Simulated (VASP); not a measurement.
# B19N17 (a cell with a defect) in VASP: notebook

B19N17 (a cell with a defect) is run at these levels: LDA, PBE; tasks: single point.

All numbers are computed with VASP 6.6.1; they aren't measurements. Logs are shortened: lines on timing, memory, paths and dates and some standing lists are left out, and cuts for length are marked.

### 1 The cell of the first run

The cell holds a defect, 36 atoms: a = 7.465 Å, b = 7.465 Å, c = 6.495 Å, α = 90.00°, β = 90.00°, γ = 120.00°.

### 2 Single point, LDA

Input file INCAR:

```
SYSTEM = B19N17
PREC = Accurate
ENCUT = 520
EDIFF = 1E-6
ISMEAR = -1
SIGMA = 0.01
LREAL = Auto
LASPH = .TRUE.
NELM = 120
ALGO = Normal
ISIF = 2
LWAVE = .FALSE.
LCHARG = .TRUE.
GGA = CA
LELF = .TRUE.
LVHAR = .TRUE.
NELECT = 144.0
NBANDS = 95
GGA_COMPAT = .FALSE.
```

Input file KPOINTS:

```
Automatic mesh
0
Gamma
  1 1 1
  0.25 0.25 0.25
```

Input file POSCAR:

```
B19N17
1.0
    7.4650312844      0.0000000000      0.0000000000
   -3.7325156422      6.4649067324      0.0000000000
    0.0000000000      0.0000000000      6.4954828762
B N
19 17
Direct
    0.1109148783      0.2198125375      0.2577601039
    0.2259541182      0.1127183843      0.7480498019
    0.1089022161      0.5517289367      0.2667486451
    0.2261216525      0.4471977313      0.7463470811
    0.1087063385      0.8861240502      0.2642586747
    0.2231829441      0.7783592262      0.7391688930
    0.4414276761      0.2159944408      0.2143147775
    0.5544899127      0.1126030167      0.7460749667
    0.4407153310      0.5540281317      0.2135867025
    0.5559005673      0.4445115187      0.8340482143
    0.5529002150      0.4413436480      0.1161688105
    0.4432671173      0.8861414057      0.2662278783
    0.5543372739      0.7752493512      0.7465202319
    0.7753340413      0.2196077908      0.2579267977
    0.8896568104      0.1116684446      0.7537798801
    0.7785075300      0.5533840807      0.2142477936
    0.8887815925      0.4468426303      0.7475081370
    0.7751594800      0.8841547889      0.2561545615
    0.8887843425      0.7754321741      0.7490670980
    0.1122353978      0.2225658763      0.7541520501
    0.2191524845      0.1061438129      0.2568600685
    0.1124724591      0.5558497081      0.7383257350
    0.2190866603      0.4424460611      0.2602314156
    0.1125336634      0.8890822818      0.7422964615
    0.2201392617      0.7748565341      0.2628976340
    0.4448273906      0.2208383678      0.7532768917
    0.5526860285      0.1066549157      0.2597609732
    0.4448121317      0.5565194016      0.7539485917
    0.4456319189      0.8888404305      0.7376462921
    0.5524608200      0.7760308923      0.2569923322
    0.7787904897      0.2224188708      0.7533966483
    0.8866700758      0.1083027214      0.2623746743
    0.7807132832      0.5566964281      0.7559558638
    0.8882992599      0.4424014387      0.2584766219
    0.7789613401      0.8889816111      0.7542155393
    0.8887494002      0.7757765511      0.2564074045
```

Potentials or basis: VASP PAW LDA potentials, release 64 (B, N).

The run is started by

```bash
$ cat potpaw_LDA.64/B/POTCAR potpaw_LDA.64/N/POTCAR > POTCAR
$ mpirun -np 1 vasp_std > vasp.out
```

OUTCAR:

```text
SYSTEM = B19N17
   PREC = Accurate
   ENCUT = 520
   EDIFF = 1E-6
   ISMEAR = -1
   LREAL = Auto
   LASPH = .TRUE.
   NELM = 120
   ISIF = 2
   GGA = CA
   NELECT = 144.0

 ion  position               nearest neighbor table
   1  0.111  0.220  0.258-  21 1.43  23 1.44  32 1.45
   2  0.226  0.113  0.748-  26 1.42  20 1.45  24 1.45
   3  0.109  0.552  0.267-  23 1.42  34 1.43  25 1.44
   4  0.226  0.447  0.746-  28 1.41  22 1.44  20 1.45
   5  0.109  0.886  0.264-  36 1.42  21 1.42  25 1.44
   6  0.223  0.778  0.739-  24 1.43  29 1.44  22 1.44
   7  0.441  0.216  0.214-  27 1.46  21 1.46  11 1.59
   8  0.554  0.113  0.746-  26 1.41  29 1.45  31 1.45
   9  0.441  0.554  0.214-  30 1.46  23 1.46  11 1.59
  10  0.556  0.445  0.834-  28 1.53  26 1.54  33 1.54  11 1.83
  11  0.553  0.441  0.116-   9 1.59   7 1.59  16 1.59  10 1.83
  12  0.443  0.886  0.266-  30 1.42  27 1.43  25 1.44
  13  0.554  0.775  0.747-  28 1.41  29 1.44  35 1.45
  14  0.775  0.220  0.258-  27 1.44  32 1.44  34 1.44
  15  0.890  0.112  0.754-  31 1.43  20 1.44  35 1.44
  16  0.779  0.553  0.214-  34 1.46  36 1.46  11 1.59
  17  0.889  0.447  0.748-  33 1.41  22 1.45  31 1.45
[... 17 lines left out ...]
  35  0.779  0.889  0.754-  15 1.44  19 1.44  13 1.45
  36  0.889  0.776  0.256-   5 1.42  18 1.44  16 1.46

  LATTYP: Found a hexagonal cell.
 ALAT       =     7.4650312844
 C/A-ratio  =     0.8701213202

  Lattice vectors:

 A1 = (   7.4650312844,   0.0000000000,   0.0000000000)
 A2 = (  -3.7325156422,   6.4649067324,   0.0000000000)
 A3 = (   0.0000000000,   0.0000000000,   6.4954828762)

Analysis of symmetry for initial positions (statically):
=====================================================================
 Subroutine PRICEL returns:
 Original cell was already a primitive cell.

 Routine SETGRP: Setting up the symmetry group for a
 hexagonal supercell.

 Subroutine GETGRP returns: Found  1 space group operations
 (whereof  1 operations were pure point group operations)
 out of a pool of 24 trial point group operations.

The static configuration has the point symmetry C_1 .

Analysis of symmetry for dynamics (positions and initial velocities):
=====================================================================
 Subroutine PRICEL returns:
 Original cell was already a primitive cell.

 Routine SETGRP: Setting up the symmetry group for a
 hexagonal supercell.

 Subroutine GETGRP returns: Found  1 space group operations
 (whereof  1 operations were pure point group operations)
 out of a pool of 24 trial point group operations.

The dynamic configuration has the point symmetry C_1 .

 Subroutine INISYM returns: Found  1 space group operations
 (whereof  1 operations are pure point group operations),
 and found     1 'primitive' translations

----------------------------------------------------------------------------------------

                                     Primitive cell

  volume of cell :     313.4768

  direct lattice vectors                    reciprocal lattice vectors
     7.465031284  0.000000000  0.000000000     0.133957911  0.077340636  0.000000000
    -3.732515642  6.464906732  0.000000000     0.000000000  0.154681273  0.000000000
     0.000000000  0.000000000  6.495482876     0.000000000  0.000000000  0.153953142

  length of vectors
     7.465031284  7.465031284  6.495482876     0.154681273  0.154681273  0.153953142

  position of ions in fractional coordinates (direct lattice)
     0.110914878  0.219812537  0.257760104
     0.225954118  0.112718384  0.748049802
     0.108902216  0.551728937  0.266748645
     0.226121652  0.447197731  0.746347081
     0.108706338  0.886124050  0.264258675
     0.223182944  0.778359226  0.739168893
[... 28 lines left out ...]
     0.778961340  0.888981611  0.754215539
     0.888749400  0.775776551  0.256407405

  ion indices of the primitive-cell ions
   primitive index   ion index
                 1           1
                 2           2
                 3           3
                 4           4
                 5           5
                 6           6
[... 28 lines left out ...]
                35          35
                36          36

----------------------------------------------------------------------------------------

 KPOINTS: Automatic mesh

Automatic generation of k-mesh.
 Grid dimensions read from file:
 generate k-points for:    1    1    1

 Generating k-lattice:

  Cartesian coordinates                     Fractional coordinates (reciprocal lattice)
     0.133957911  0.077340636  0.000000000     1.000000000 -0.000000000  0.000000000
     0.000000000  0.154681273  0.000000000     0.000000000  1.000000000  0.000000000
     0.000000000  0.000000000  0.153953142     0.000000000  0.000000000  1.000000000

  Length of vectors
     0.154681273  0.154681273  0.153953142

  Shift w.r.t. Gamma in fractional coordinates (k-lattice)
     0.250000000  0.250000000  0.250000000

 Subroutine IBZKPT returns following result:
 ===========================================

 Found      6 irreducible k-points:

 Following reciprocal coordinates:
            Coordinates               Weight
  0.250000  0.250000  0.250000      2.000000
 -0.250000  0.500000  0.250000      2.000000
  0.500000  0.250000  0.250000      2.000000
 -0.250000 -0.250000  0.250000      2.000000
  0.250000  0.500000  0.250000      2.000000
  0.500000 -0.250000  0.250000      2.000000
   k-points           NKPTS =      6   k-points in BZ     NKDIM =      6   number of bands    NBANDS=     95
   number of dos      NEDOS =    301   number of ions     NIONS =     36
   total plane-waves  NPLWV = 150528
   dimension x,y,z NGX =    56 NGY =   56 NGZ =   48
   dimension x,y,z NGXF=   112 NGYF=  112 NGZF=   96
   ions per type =              19  17
   NGX,Y,Z   is equivalent  to a cutoff of  12.47, 12.47, 12.29 a.u.
   NGXF,Y,Z  is equivalent  to a cutoff of  24.94, 24.94, 24.57 a.u.
 SYSTEM =  B19N17
   PREC   = accura    normal or accurate (medium, high low for compatibility)
   ISTART =      0    job   : 0-new  1-cont  2-samecut
   ICHARG =      2    charge: 1-file 2-atom 10-const
   ISPIN  =      1    spin polarized calculation?
   LNONCOLLINEAR =      F non collinear calculations
   LSORBIT =      F    spin-orbit coupling
   LASPH  =      T    aspherical Exc in radial PAW
   ENCUT  =  520.0 eV  38.22 Ry    6.18 a.u.  13.88 13.88 12.08*2*pi/ulx,y,z
   NELM   =    120;   NELMIN=  2; NELMDL= -5     # of ELM steps
   EDIFF  = 0.1E-05   stopping-criterion for ELM
   LREAL  =      T    real-space projection
   EDIFFG = 0.1E-04   stopping-criterion for IOM
   NSW    =      0    number of steps for IOM
   IBRION =     -1    ionic relax: 0-MD 1-quasi-New 2-CG
   NFREE  =      0    steps in history (QN), initial steepest desc. (CG)
   ISIF   =      2    stress and relaxation
   ISYM   =      2    0-nonsym 1-usesym 2-fastsym
   POTIM  = 0.5000    time-step for ionic-motion
   TEBEG  =    0.0;   TEEND  =   0.0 temperature during run
   PSTRESS=    0.0 pullay stress
   NELECT =     144.0000    total number of electrons
   NUPDOWN=      -1.0000    fix difference up-down
   EMIN   =  10.00;   EMAX   =-10.00  energy-range for DOS
   EFERMI =   0.00;   METHOD = LEGACY
   ISMEAR =    -1;   SIGMA  =   0.01  broadening in eV -4-tet -1-fermi 0-gaus
   EFERMI_NEDOS =   21; number of points for ismear=-14 and -15
   IALGO  =     38    algorithm
   IMIX   =      4    mixing-type and parameters
     AMIX     =   0.40;   BMIX     =  1.00
     AMIX_MAG =   1.60;   BMIX_MAG =  1.00
  volume/ion in A,a.u.               =       8.71        58.76
  Fermi-wavevector in a.u.,A,eV,Ry     =   1.263166  2.387038 21.709310  1.595589
  Thomas-Fermi vector in A             =   2.396537
   LORBIT       =      0    0 simple, 1 ext, 2 COOP (PROOUT), +10 PAW based schemes
   GGA     = CA    functional components
   LHFCALC =     F    Hartree Fock is set to
   AEXX    =    0.0000 exact exchange contribution
   IVDW    =     0    specifies the selected vdW correction
   LEPSILON=     F    determine dielectric tensor
   LRPA    =     F    only Hartree local field effects (RPA)
 non-spin polarized calculation
  energy-cutoff  :      520.00
  volume of cell :      313.48
 maximum number of plane-waves:      8452
   NGX = 27   NGY = 27   NGZ = 25

 number of electron     143.9999999 magnetization

 Free energy of the ion-electron system (eV)
  ---------------------------------------------------
  ext. energy  EPLUGINS =         0.00000000
  ---------------------------------------------------
  free energy    TOTEN  =      -329.59913461 eV

  energy without entropy =     -329.59913461  energy(sigma->0) =     -329.59913461

 E-fermi :   4.1634     XC(G=0): -10.7924

 val. band max:        3.8447624752   @ k =  -0.2500   0.5000   0.2500
 cond. band min:       6.5375538021   @ k =   0.2500   0.5000   0.2500
 fundamental gap:      2.6927913269
 Fermi energy:         4.1633802815

 k-point     1 :       0.2500    0.2500    0.2500
  band No.  band energies     occupation
      1     -14.9230      2.00000
      2     -14.6126      2.00000
      3     -14.4860      2.00000
      4     -14.2039      2.00000
      5     -14.1480      2.00000
      6     -13.6620      2.00000
[... 76 lines left out ...]
     83       8.9124      0.00000
     84       9.2888      0.00000

 k-point     2 :      -0.2500    0.5000    0.2500
  band No.  band energies     occupation
      1     -14.9247      2.00000
      2     -14.6140      2.00000
      3     -14.4829      2.00000
      4     -14.2029      2.00000
      5     -14.1492      2.00000
      6     -13.6617      2.00000
[... 76 lines left out ...]
     83       8.9402      0.00000
     84       9.3089      0.00000

 k-point     3 :       0.5000    0.2500    0.2500
  band No.  band energies     occupation
      1     -14.9246      2.00000
      2     -14.6134      2.00000
      3     -14.4831      2.00000
      4     -14.2040      2.00000
      5     -14.1495      2.00000
      6     -13.6608      2.00000
[... 76 lines left out ...]
     83       8.9344      0.00000
     84       9.3017      0.00000

 k-point     4 :      -0.2500   -0.2500    0.2500
  band No.  band energies     occupation
      1     -14.9231      2.00000
      2     -14.6123      2.00000
      3     -14.4859      2.00000
      4     -14.2040      2.00000
      5     -14.1482      2.00000
      6     -13.6621      2.00000
[... 76 lines left out ...]
     83       8.9191      0.00000
     84       9.2830      0.00000

 k-point     5 :       0.2500    0.5000    0.2500
  band No.  band energies     occupation
      1     -14.9248      2.00000
      2     -14.6134      2.00000
      3     -14.4833      2.00000
      4     -14.2026      2.00000
      5     -14.1494      2.00000
      6     -13.6619      2.00000
[... 76 lines left out ...]
     83       8.9331      0.00000
     84       9.3097      0.00000

 k-point     6 :       0.5000   -0.2500    0.2500
  band No.  band energies     occupation
      1     -14.9246      2.00000
      2     -14.6131      2.00000
      3     -14.4837      2.00000
      4     -14.2038      2.00000
      5     -14.1494      2.00000
      6     -13.6608      2.00000
[... 76 lines left out ...]
     83       8.9200      0.00000
     84       9.2949      0.00000
 [bands above 84 left out]

------------------------ aborting loop because EDIFF is reached ----------------------------------------

  FORCE on cell =-STRESS in cart. coord.  units (eV):
  Direction    XX          YY          ZZ          XY          YZ          ZX
  --------------------------------------------------------------------------------------
  -------------------------------------------------------------------------------------
  Total       22.2980884     21.6701013     17.1602498     -0.7709893     -0.0165816     -0.0130593
  in kB      113.9653626    110.7557255     87.7059083     -3.9405204     -0.0847484     -0.0667458
  external PRESSURE =     104.1423321 kB  Pullay stress =       0.0000000 kB

 VOLUME and BASIS-vectors are now :
 -----------------------------------------------------------------------------
  energy-cutoff  :      520.00
  volume of cell :      313.48
      direct lattice vectors                 reciprocal lattice vectors
     7.465031284  0.000000000  0.000000000     0.133957911  0.077340636  0.000000000
    -3.732515642  6.464906732  0.000000000     0.000000000  0.154681273  0.000000000
     0.000000000  0.000000000  6.495482876     0.000000000  0.000000000  0.153953142

 POSITION                                       TOTAL-FORCE (eV/Angst)
 -----------------------------------------------------------------------------------
      0.00753      1.42107      1.67428        -0.185017      0.033398      0.009701
      1.26603      0.72871      4.85894         0.135277     -0.101509     -0.021804
     -1.24638      3.56688      1.73266        -0.202537      0.054479     -0.002648
      0.01883      2.89109      4.84788         0.169736     -0.164765      0.011215
     -2.49598      5.72871      1.71649        -0.025747      0.027644      0.046857
     -1.23917      5.03202      4.80126         0.169391     -0.108298     -0.025928
[... 28 lines left out ...]
      2.49683      5.74718      4.89899        -0.185661      0.097399     -0.012703
      3.73894      5.01532      1.66549         0.050455     -0.076578     -0.037843
 -----------------------------------------------------------------------------------
    total drift:                                0.002426     -0.001769     -0.005548

  FREE ENERGIE OF THE ION-ELECTRON SYSTEM (eV)
  ---------------------------------------------------
  free  energy   TOTEN  =      -329.5991346055 eV

  energy  without entropy=     -329.5991346055  energy(sigma->0) =     -329.59913461
```

Run time: 6.1 min. Hardware: 1 thread of Intel Xeon (Emerald Rapids), shared host; peak memory 0.35 GiB.

Results:

* Free energy: -329.5991 eV
* Largest force: 0.302 eV/Å

Forces on the atoms (eV/Å):
```
B   -0.185  0.033  0.010
B    0.135 -0.102 -0.022
B   -0.203  0.054 -0.003
B    0.170 -0.165  0.011
B   -0.026  0.028  0.047
B    0.169 -0.108 -0.026
B   -0.157 -0.078  0.016
B    0.136 -0.131 -0.020
B   -0.228  0.110  0.165
B    0.107 -0.038 -0.231
B    0.131 -0.052  0.054
B   -0.146  0.134 -0.003
B    0.217 -0.093 -0.003
B   -0.187  0.123  0.031
B    0.166 -0.105  0.004
B    0.001  0.183 -0.011
B    0.162 -0.053 -0.031
B   -0.130  0.127  0.032
B    0.184 -0.067 -0.015
N   -0.106  0.095 -0.022
N    0.089 -0.038 -0.020
N   -0.225  0.126  0.040
N    0.178 -0.046 -0.136
N   -0.191  0.082 -0.069
N    0.075 -0.047  0.029
N   -0.143  0.035  0.157
N    0.116 -0.150 -0.091
N   -0.129  0.095  0.105
N   -0.225  0.149  0.044
N    0.146 -0.102 -0.071
N   -0.127  0.094 -0.008
N    0.252 -0.139 -0.020
N   -0.107  0.068  0.137
N    0.217 -0.045 -0.029
N   -0.186  0.097 -0.013
N    0.050 -0.077 -0.038
```

Levels at points of the mesh, in eV from the Fermi level:
| k point | band 68 | band 69 | band 70 | band 71 | band 72 | band 73 | band 74 | band 75 | band 76 | band 77 |
| --- | --- | --- | --- | --- | --- | --- | --- | --- | --- | --- |
| (0.25, 0.25, 0.25) | -2.24 | -2.00 | -0.57 | -0.49 | -0.32 | 2.39 | 2.60 | 2.71 | 3.31 | 3.59 |

Caveat: the cell carries a net charge on a neutralising background, which shifts energy and pressure; the cell is charged against a uniform background, so pressure and absolute levels hang on convention.

### 3 Single point, PBE

Input file INCAR:

```
PREC     = Accurate       # precision mode
ENCUT    = 520            # plane-wave cutoff, eV
EDIFF    = 1E-6           # SCF threshold, eV
ISMEAR   = 0              # smearing method
SIGMA    = 0.01           # smearing width, eV
LREAL    = Auto         
LASPH    = T              # aspherical terms in the spheres
NELM     = 120            # most SCF steps
ALGO     = Normal         # electronic algorithm
ISIF     = 2              # what is computed and relaxed
LWAVE    = F              # write WAVECAR
LCHARG   = T              # write CHGCAR
GGA      = PE             # functional
LELF     = T              # ELF
LVHAR    = T            
NELECT   = 144.0        
NBANDS   = 95             # bands
GGA_COMPAT= F
```

KPOINTS is that of step 2.

Edit POSCAR of step 2 so:

```diff
@@ -2,5 +2,5 @@
 1.0
-    7.4650312844      0.0000000000      0.0000000000
-   -3.7325156422      6.4649067324      0.0000000000
-    0.0000000000      0.0000000000      6.4954828762
+    7.4650312809      0.0000000000      0.0000000000
+   -3.7325156404      6.4649067293      0.0000000000
+    0.0000000000      0.0000000000      6.4954828800
 B N
```

Potentials or basis: VASP PAW PBE potentials, release 64 (B, N).

The run is started by

```bash
$ cat potpaw_PBE.64/B/POTCAR potpaw_PBE.64/N/POTCAR > POTCAR
$ mpirun -np 1 vasp_std > vasp.out
```

It took 3.7 min on 1 thread of Intel Xeon (Emerald Rapids), shared host; peak memory 0.42 GiB.

Results (log left out):

```yaml
Free_energy: -298.5605 eV
Largest_force: 0.292 eV/Å
```

Forces in eV/Å, atoms in the order of the input:
```
B   -0.171  0.043 -0.010
B    0.146 -0.101 -0.016
B   -0.206  0.039 -0.007
B    0.178 -0.159  0.019
B   -0.040  0.036  0.046
B    0.171 -0.109 -0.011
B   -0.158  0.084 -0.043
B    0.128 -0.132 -0.011
B   -0.091  0.029  0.108
B    0.108 -0.041  0.020
B    0.133 -0.051 -0.006
B   -0.135  0.143 -0.007
B    0.216 -0.102  0.004
B   -0.205  0.134  0.010
B    0.168 -0.106  0.000
B   -0.142  0.102 -0.065
B    0.159 -0.046 -0.023
B   -0.131  0.109  0.013
B    0.190 -0.076 -0.011
N   -0.113  0.093 -0.006
N    0.092 -0.038  0.044
N   -0.230  0.114  0.028
N    0.185 -0.045 -0.064
N   -0.206  0.090 -0.071
N    0.076 -0.047  0.010
N   -0.144  0.054  0.012
N    0.113 -0.150 -0.020
N   -0.113  0.087 -0.036
N   -0.216  0.158  0.030
N    0.148 -0.106 -0.009
N   -0.125  0.092  0.007
N    0.256 -0.141 -0.003
N   -0.123  0.061  0.002
N    0.218 -0.043  0.038
N   -0.188  0.104  0.001
N    0.052 -0.080  0.027
```

Levels at points of the mesh, in eV from the Fermi level:
```tsv
k point	band 70	band 71	band 72	band 73	band 74	band 75
(0.25, 0.25, 0.25)	-0.35	-0.26	-0.06	2.77	2.99	3.11
```

Caveat: the cell carries a net charge on a neutralising background, which shifts energy and pressure; the cell is charged against a uniform background, so pressure and absolute levels hang on convention.
